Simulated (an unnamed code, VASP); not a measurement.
Mo in VASP and in the unnamed code

```
CELL_PARAMETERS angstrom
2.71014 0.00000 0.00000
-0.90338 2.55515 0.00000
0.00000 0.00000 20.42560
ATOMIC_POSITIONS crystal
Mo 0.00000 0.00000 0.39566
Mo 0.50000 0.50000 0.50000
Mo 0.00000 0.00000 0.60434
```

Alike in both runs: functional PBEsol; k mesh 13 × 13 × 1; occupations fermi-dirac, width 0.05 eV; no spin polarisation.

The unnamed code relaxed the structure, and its values are those at the end. VASP's run is a single point on that final structure, the one shown.

|  | VASP | unnamed code |
| --- | --- | --- |
| version | VASP 6.6.1 | unnamed code |
| potentials or method | VASP PAW PBE potentials, release 64 (Mo_sv) | PAW with the unnamed code's default frozen-core files, scalar-relativistic |
| plane-wave cutoff (eV) | 520 | 420 |
| valence electrons in the cell | 42 | 42 |

```tsv
	VASP	unnamed code	unnamed code less VASP
rms of the force components (eV/Å)	0.016	0.002	-0.0137
```

VASP's potentials were made for PBE, not for PBEsol. The functional is the same, so the differences come from potentials, cutoffs and numerics. The unnamed code's warnings: stress scf threshold loose.

Time and hardware:

- unnamed code: 37 s of wall time on 1 thread of an Intel Xeon 6975P-C (Granite Rapids), started by `dft run input.yaml --threads 1 --pin off --max-ram 3584MiB --backend cpu --events-out ev --progress --plain --runs-dir out`.

Each run was timed once on a shared host, so it is rough. The unnamed code's time covers its whole relaxation, of 5 steps. The unnamed code was a development build. These times show the scale of the cost.
